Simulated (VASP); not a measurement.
# W in VASP: notebook

Runs on W. Level: PBE. Tasks: single point.

Everything below comes from runs of VASP 6.6.1. Logs are shortened: lines on timing, memory, paths and dates and some standing lists are left out, and cuts for length are marked.

### 1 The cell of the first run

Symmetry: Im-3m, No. 229, cubic system. The conventional cell has a = 3.165 Å, b = 3.165 Å, c = 3.165 Å, α = 90.00°, β = 90.00°, γ = 90.00°. Within 3.6 Å of W (site symmetry m-3m) lie 14 W at 2.74 to 3.16 Å.

### 2 Single point, PBE

INCAR

```
ALGO     = Normal         # electronic algorithm
EDIFF    = 1E-6           # SCF threshold, eV
ENCUT    = 500            # plane-wave cutoff, eV
GGA      = PE             # functional
GGA_COMPAT= F            
ISIF     = 2              # what is computed and relaxed
ISMEAR   = 1              # smearing method
LASPH    = T              # aspherical terms in the spheres
LCHARG   = F              # write CHGCAR
LREAL    = F              # projectors in reciprocal space
LWAVE    = F              # write WAVECAR
NBANDS   = 13             # bands
NELM     = 120            # most SCF steps
PREC     = Accurate       # precision mode
SIGMA    = 0.1            # smearing width, eV
```

KPOINTS

```
k-points
0
Gamma
  10 10 10
```

POSCAR

```
W
1.0
   -1.5823450000      1.5823450000      1.5823450000
    1.5823450000     -1.5823450000      1.5823450000
    1.5823450000      1.5823450000     -1.5823450000
W
1
Direct
    0.0000000000      0.0000000000      0.0000000000
```

Potentials or basis: VASP PAW PBE potentials, release 64 (W_sv).

Command:

```console
> cat potpaw_PBE.64/W_sv/POTCAR > POTCAR
> mpirun -np 1 vasp_std > vasp.out
```

OUTCAR:

```text
EDIFF = 1E-6
   ENCUT = 500
   GGA = PE
   ISIF = 2
   ISMEAR = 1
   LASPH = T
   LREAL = F
   NELM = 120
   PREC = Accurate

 ion  position               nearest neighbor table
   1  0.000  0.000  0.000-

  LATTYP: Found a body centered cubic cell.
 ALAT       =     3.1646900000

  Lattice vectors:

 A1 = (  -1.5823450000,   1.5823450000,   1.5823450000)
 A2 = (   1.5823450000,  -1.5823450000,   1.5823450000)
 A3 = (   1.5823450000,   1.5823450000,  -1.5823450000)

Analysis of symmetry for initial positions (statically):
=====================================================================
 Subroutine PRICEL returns:
 Original cell was already a primitive cell.

 Routine SETGRP: Setting up the symmetry group for a
 body centered cubic supercell.

 Subroutine GETGRP returns: Found 48 space group operations
 (whereof 48 operations were pure point group operations)
 out of a pool of 48 trial point group operations.

The static configuration has the point symmetry O_h .

Analysis of symmetry for dynamics (positions and initial velocities):
=====================================================================
 Subroutine PRICEL returns:
 Original cell was already a primitive cell.

 Routine SETGRP: Setting up the symmetry group for a
 body centered cubic supercell.

 Subroutine GETGRP returns: Found 48 space group operations
 (whereof 48 operations were pure point group operations)
 out of a pool of 48 trial point group operations.

The dynamic configuration has the point symmetry O_h .

 Subroutine INISYM returns: Found 48 space group operations
 (whereof 48 operations are pure point group operations),
 and found     1 'primitive' translations

----------------------------------------------------------------------------------------

                                     Primitive cell

  volume of cell :      15.8476

  direct lattice vectors                    reciprocal lattice vectors
    -1.582345000  1.582345000  1.582345000     0.000000000  0.315986716  0.315986716
     1.582345000 -1.582345000  1.582345000     0.315986716  0.000000000  0.315986716
     1.582345000  1.582345000 -1.582345000     0.315986716  0.315986716  0.000000000

  length of vectors
     2.740701935  2.740701935  2.740701935     0.446872699  0.446872699  0.446872699

  position of ions in fractional coordinates (direct lattice)
     0.000000000  0.000000000  0.000000000

  ion indices of the primitive-cell ions
   primitive index   ion index
                 1           1

----------------------------------------------------------------------------------------

 KPOINTS: k-points

Automatic generation of k-mesh.
 Grid dimensions read from file:
 generate k-points for:   10   10   10

 Generating k-lattice:

  Cartesian coordinates                     Fractional coordinates (reciprocal lattice)
     0.000000000  0.031598672  0.031598672     0.100000000  0.000000000  0.000000000
     0.031598672  0.000000000  0.031598672     0.000000000  0.100000000  0.000000000
     0.031598672  0.031598672  0.000000000     0.000000000  0.000000000  0.100000000

  Length of vectors
     0.044687270  0.044687270  0.044687270

  Shift w.r.t. Gamma in fractional coordinates (k-lattice)
     0.000000000  0.000000000  0.000000000

 Subroutine IBZKPT returns following result:
 ===========================================

 Found     47 irreducible k-points:

 Following reciprocal coordinates:
            Coordinates               Weight
  0.000000  0.000000  0.000000      1.000000
  0.100000  0.000000  0.000000     12.000000
  0.200000  0.000000  0.000000     12.000000
  0.300000  0.000000  0.000000     12.000000
  0.400000  0.000000  0.000000     12.000000
  0.500000  0.000000  0.000000      6.000000
[... 16 lines left out ...]
  0.300000  0.300000  0.100000      8.000000
 -0.300000  0.300000  0.100000     24.000000
 [... further k-points ...]
   k-points           NKPTS =     47   k-points in BZ     NKDIM =     47   number of bands    NBANDS=     13
   number of dos      NEDOS =    301   number of ions     NIONS =      1
   total plane-waves  NPLWV =   8000
   dimension x,y,z NGX =    20 NGY =   20 NGZ =   20
   dimension x,y,z NGXF=    40 NGYF=   40 NGZF=   40
   ions per type =               1
   NGX,Y,Z   is equivalent  to a cutoff of  12.13, 12.13, 12.13 a.u.
   NGXF,Y,Z  is equivalent  to a cutoff of  24.26, 24.26, 24.26 a.u.
 SYSTEM =  unknown system
   PREC   = accura    normal or accurate (medium, high low for compatibility)
   ISTART =      0    job   : 0-new  1-cont  2-samecut
   ICHARG =      2    charge: 1-file 2-atom 10-const
   ISPIN  =      1    spin polarized calculation?
   LNONCOLLINEAR =      F non collinear calculations
   LSORBIT =      F    spin-orbit coupling
   LASPH  =      T    aspherical Exc in radial PAW
   ENCUT  =  500.0 eV  36.75 Ry    6.06 a.u.   5.00  5.00  5.00*2*pi/ulx,y,z
   NELM   =    120;   NELMIN=  2; NELMDL= -5     # of ELM steps
   EDIFF  = 0.1E-05   stopping-criterion for ELM
   LREAL  =      F    real-space projection
   EDIFFG = 0.1E-04   stopping-criterion for IOM
   NSW    =      0    number of steps for IOM
   IBRION =     -1    ionic relax: 0-MD 1-quasi-New 2-CG
   NFREE  =      0    steps in history (QN), initial steepest desc. (CG)
   ISIF   =      2    stress and relaxation
   ISYM   =      2    0-nonsym 1-usesym 2-fastsym
   POTIM  = 0.5000    time-step for ionic-motion
   TEBEG  =    0.0;   TEEND  =   0.0 temperature during run
   PSTRESS=    0.0 pullay stress
   NELECT =      14.0000    total number of electrons
   NUPDOWN=      -1.0000    fix difference up-down
   EMIN   =  10.00;   EMAX   =-10.00  energy-range for DOS
   EFERMI =   0.00;   METHOD = LEGACY
   ISMEAR =     1;   SIGMA  =   0.10  broadening in eV -4-tet -1-fermi 0-gaus
   EFERMI_NEDOS =   21; number of points for ismear=-14 and -15
   IALGO  =     38    algorithm
   IMIX   =      4    mixing-type and parameters
     AMIX     =   0.40;   BMIX     =  1.00
     AMIX_MAG =   1.60;   BMIX_MAG =  1.00
  volume/ion in A,a.u.               =      15.85       106.94
  Fermi-wavevector in a.u.,A,eV,Ry     =   1.570832  2.968442 33.572544  2.467512
  Thomas-Fermi vector in A             =   2.672506
   LORBIT       =      0    0 simple, 1 ext, 2 COOP (PROOUT), +10 PAW based schemes
   GGA     = PE    functional components
   LHFCALC =     F    Hartree Fock is set to
   AEXX    =    0.0000 exact exchange contribution
   IVDW    =     0    specifies the selected vdW correction
   LEPSILON=     F    determine dielectric tensor
   LRPA    =     F    only Hartree local field effects (RPA)
 non-spin polarized calculation
 Methfessel and Paxton  Order N= 1 SIGMA  =   0.10
  energy-cutoff  :      500.00
  volume of cell :       15.85
 maximum number of plane-waves:       418
   NGX =  9   NGY =  9   NGZ =  9

 number of electron      14.0000004 magnetization

 Free energy of the ion-electron system (eV)
  ---------------------------------------------------
  ext. energy  EPLUGINS =         0.00000000
  ---------------------------------------------------
  free energy    TOTEN  =       -12.94161181 eV

  energy without entropy =      -12.94197923  energy(sigma->0) =      -12.94173428

 E-fermi :  11.6223     XC(G=0): -13.6449

 val. band max:       11.5008520363   @ k =   0.5000   0.5000   0.2000
 cond. band min:      11.6644661677   @ k =   0.1000   0.1000   0.0000
 fundamental gap:      0.1636141314
 Fermi energy:        11.6223075651

 k-point     1 :       0.0000    0.0000    0.0000
  band No.  band energies     occupation
      1     -62.7521      2.00000
      2     -26.3123      2.00000
      3     -26.3123      2.00000
      4     -26.3123      2.00000
      5       1.8090      2.00000
      6      10.2088      2.00000
      7      10.2088      2.00000
      8      10.2088      2.00000
      9      13.7033      0.00000
     10      13.7033      0.00000
     11      25.9669      0.00000
     12      25.9669      0.00000
     13      25.9669      0.00000

 k-point     2 :       0.1000    0.0000    0.0000
  band No.  band energies     occupation
      1     -62.7395      2.00000
      2     -26.4447      2.00000
      3     -26.3537      2.00000
      4     -26.3129      2.00000
      5       2.2849      2.00000
      6       9.9251      2.00000
      7      10.1262      2.00000
      8      10.6739      2.00000
      9      13.3014     -0.00000
     10      13.7098      0.00000
     11      26.3482      0.00000
     12      26.7785      0.00000
     13      27.0688      0.00000

 k-point     3 :       0.2000    0.0000    0.0000
  band No.  band energies     occupation
      1     -62.7060      2.00000
      2     -26.7811      2.00000
      3     -26.4607      2.00000
      4     -26.3147      2.00000
      5       3.5205      2.00000
      6       9.2606      2.00000
      7       9.7486      2.00000
      8      12.0184     -0.00000
      9      12.9727     -0.00000
     10      13.7916      0.00000
     11      26.6868      0.00000
     12      28.5569      0.00000
     13      29.0080      0.00000
[... 305 lines left out ...]
 k-point    23 :       0.3000    0.3000    0.1000
  band No.  band energies     occupation
      1     -62.6079      2.00000
      2     -27.1363      2.00000
      3     -27.1363      2.00000
      4     -26.5919      2.00000
      5       7.2830      2.00000
      6       8.8709      2.00000
      7       8.8710      2.00000
      8      14.5247      0.00000
      9      14.5247      0.00000
     10      18.8809      0.00000
     11      22.8010      0.00000
     12      22.8010      0.00000
     13      26.4148      0.00000

 k-point    24 :      -0.3000    0.3000    0.1000
  band No.  band energies     occupation
      1     -62.6539      2.00000
      2     -27.1599      2.00000
      3     -26.6360      2.00000
      4     -26.4149      2.00000
      5       5.2218      2.00000
      6       9.0043      2.00000
      7       9.3641      2.00000
      8      12.2556     -0.00000
      9      13.9082      0.00000
     10      14.7052      0.00000
     11      25.1950      0.00000
     12      27.8345      0.00000
     13      31.9552      0.00000

 [... further k-points ...]
[... 5 lines left out ...]
  --------------------------------------------------------------------------------------
  -------------------------------------------------------------------------------------
  Total        0.6344181      0.6344181      0.6344181      0.0000000      0.0000000      0.0000000
  in kB       64.1390655     64.1390655     64.1390655      0.0000000      0.0000000      0.0000000
  external PRESSURE =      64.1390655 kB  Pullay stress =       0.0000000 kB

 VOLUME and BASIS-vectors are now :
 -----------------------------------------------------------------------------
  energy-cutoff  :      500.00
  volume of cell :       15.85
      direct lattice vectors                 reciprocal lattice vectors
    -1.582345000  1.582345000  1.582345000     0.000000000  0.315986716  0.315986716
     1.582345000 -1.582345000  1.582345000     0.315986716  0.000000000  0.315986716
     1.582345000  1.582345000 -1.582345000     0.315986716  0.315986716  0.000000000

 POSITION                                       TOTAL-FORCE (eV/Angst)
 -----------------------------------------------------------------------------------
      0.00000      0.00000      0.00000        -0.000000     -0.000000     -0.000000
 -----------------------------------------------------------------------------------
    total drift:                                0.000000     -0.000000      0.000000

  FREE ENERGIE OF THE ION-ELECTRON SYSTEM (eV)
  ---------------------------------------------------
  free  energy   TOTEN  =       -12.9416118109 eV

  energy  without entropy=      -12.9419792316  energy(sigma->0) =      -12.94173428
```

Run time: 6.5 s. Hardware: 1 thread of AMD EPYC 7R43 (Zen 3), shared host; peak memory 0.09 GiB.

What came out:

| Item | Value |
| --- | --- |
| Free energy | -12.9416 eV |
| Pressure | 6.4 GPa |
| Band gap on the k mesh | zero (bands 7 and 8 overlap by 6.40 eV) |

Caveat: the cell stands under pressure; spin-orbit coupling is left out, which moves the levels of the heavy elements.

### 3 Single point, PBE

This run uses another cell than the first one, of 16.09 Å³/atom.

INCAR

```
SYSTEM = W
PREC = Accurate
ENCUT = 500
EDIFF = 1E-6
ISMEAR = 1
SIGMA = 0.1
LREAL = .FALSE.
LASPH = .TRUE.
NELM = 120
ALGO = Normal
ISIF = 2
LWAVE = .FALSE.
LCHARG = .FALSE.
GGA = PE
NBANDS = 13
GGA_COMPAT = .FALSE.
```

KPOINTS

```
Automatic mesh
0
G
  10 10 10
  0 0 0
```

POSCAR

```
W
1.0
   -1.5823450000      1.5945924461      1.5945924461
    1.5823450000     -1.5945924461      1.5945924461
    1.5823450000      1.5945924461     -1.5945924461
W
1
Direct
    0.0000000000      0.0000000000      0.0000000000
```

Potentials or basis: VASP PAW PBE potentials, release 64 (W_sv).

Command:

```console
> cat potpaw_PBE.64/W_sv/POTCAR > POTCAR
> mpirun -np 1 vasp_std > vasp.out
```

Run time: 12 s. Hardware: 1 thread of AMD EPYC 7R43 (Zen 3), shared host; peak memory 0.1 GiB.

The run converged. Its results:

- Free energy: -12.9471 eV
- Pressure: 1.4 GPa
- Band gap on the k mesh: zero (bands 7 and 8 overlap by 6.21 eV)

Stress tensor (GPa, compression positive):
```
3.05 0.00 0.00
0.00 0.58 0.00
0.00 0.00 0.58
```

Levels at points of the mesh, in eV from the Fermi level:
```csv
k point,band 4,band 5,band 6,band 7,band 8,band 9,band 10,band 11
"(0.00, 0.00, 0.00)",-37.96,-9.72,-1.44,-1.34,-1.34,1.99,2.12,14.27
"(0.50, 0.00, 0.00)",-37.97,-6.35,-3.60,0.42,1.85,2.85,5.83,10.63
"(0.00, 0.50, 0.00)",-37.97,-6.34,-3.70,0.48,1.98,2.93,5.85,10.69
"(0.50, 0.50, 0.50)",-38.81,-5.89,-5.87,4.87,4.87,4.90,7.89,7.89
```

Caveat: spin-orbit coupling is left out, which moves the levels of the heavy elements.

(Part 1 of 2 ends here.)

The gap in the log of VASP goes by the Fermi energy; the results here count the filled bands.